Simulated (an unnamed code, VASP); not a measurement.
Two plane-wave programs on Ni

File INCAR:

```
SYSTEM = Ni
ALGO = Normal
EDIFF = 1E-8
ENCUT = 520
ISIF = 2
ISMEAR = 0
ISPIN = 2
LASPH = .True.
LCHARG = .False.
LEFG = .True.
LMAXMIX = 4
LORBIT = 11
LREAL = .False.
LWAVE = .False.
MAGMOM = 0.72
NBANDS = 15
NELM = 150
PREC = Accurate
SIGMA = 0.05
```

File KPOINTS:

```
k-points
0
Gamma
  22 22 22
  0 0 0
```

File POSCAR:

```
Ni
1.0
    0.0000000000      1.7123229066      1.7123229066
    1.7123229066      0.0000000000      1.7123229066
    1.7123229066      1.7123229066      0.0000000000
Ni
1
Direct
    0.0000000000      0.0000000000      0.0000000000
```

Input for the unnamed code:

```yaml
crystal:
  lattice:
    - [0.0, 1.7123229066, 1.7123229066]
    - [1.7123229066, 0.0, 1.7123229066]
    - [1.7123229066, 1.7123229066, 0.0]
  atoms:
    - { symbol: Ni, position: [0.0, 0.0, 0.0], spin: 0.72 }
basis:
  ecutwfc: 420
  ecutrho_ratio: 4
kpoints:
  mp_grid: { grid: [22, 22, 22] }
hamiltonian:
  xc: lda
scf:
  occupations: { method: gaussian, width: 0.05 }
  lower_state_search: "off"
output:
  forces: true
  stress: true
  eigenvalues: true
  populations: true
  efg: { contact_densities: true, quadrupole_moments_barn: { Ni: 0.162 } }
magnetization:
  spin_polarized: true
checkpoint:
  read: start.run
  write: ck
  compress: false
  write_wavefunctions: false
  write_every: 100000
```

Alike in both runs: task electric field gradients; functional LDA; k mesh 22 × 22 × 22; occupations gaussian, width 0.05 eV; collinear spin.

```csv
,VASP,unnamed code
version,VASP 6.6.1,unnamed code
potentials or method,"VASP PAW LDA potentials, release 64 (Ni)","scalar-relativistic, plane waves, PAW"
plane-wave cutoff (eV),520,420
valence electrons in the cell,10,18
```

The unnamed code gave:

* gap on the k mesh at the Fermi level (eV): none
* pressure (GPa): -0.1
* net moment per atom (μB): 0.63
* size of the moment on the site where the two differ most (μB): 0.66

Task: Which values does VASP return?

Result: gap on the k mesh at the Fermi level (eV): none; pressure (GPa): -0.5; net moment per atom (μB): 0.57; size of the moment on the site where the two differ most (μB): 0.57.

LDA's correlation is that of Perdew and Zunger in VASP and of Perdew and Wang (1992) in the unnamed code. Site moments also hang on the region over which each program counts them. A gap of «none» marks a metal or a gap that the smearing closes. VASP's potentials hold 10 valence electrons a cell and the unnamed code's 18, so a difference there can come from the potentials and not from the codes. The unnamed code's warnings: stability check not made.

Time and hardware:

|  | unnamed code | VASP |
| --- | --- | --- |
| wall time | 3.7 s | not given |
| run on | 1 thread | 1 core |
| processor | Intel Xeon 6975P-C (Granite Rapids) | Intel Xeon 6975P-C (Granite Rapids) |
| launch command | `dft run input.yaml --threads 1 --pin off --max-ram 2560MiB --backend cpu --events-out ev --progress --plain --runs-dir out` | `mpirun -np 1 vasp_std > vasp.out` |

Each run was timed once on a host shared with other jobs, which can slow it. A time includes anything else that the run computed. The unnamed code was a development build. These times show the scale of the cost.
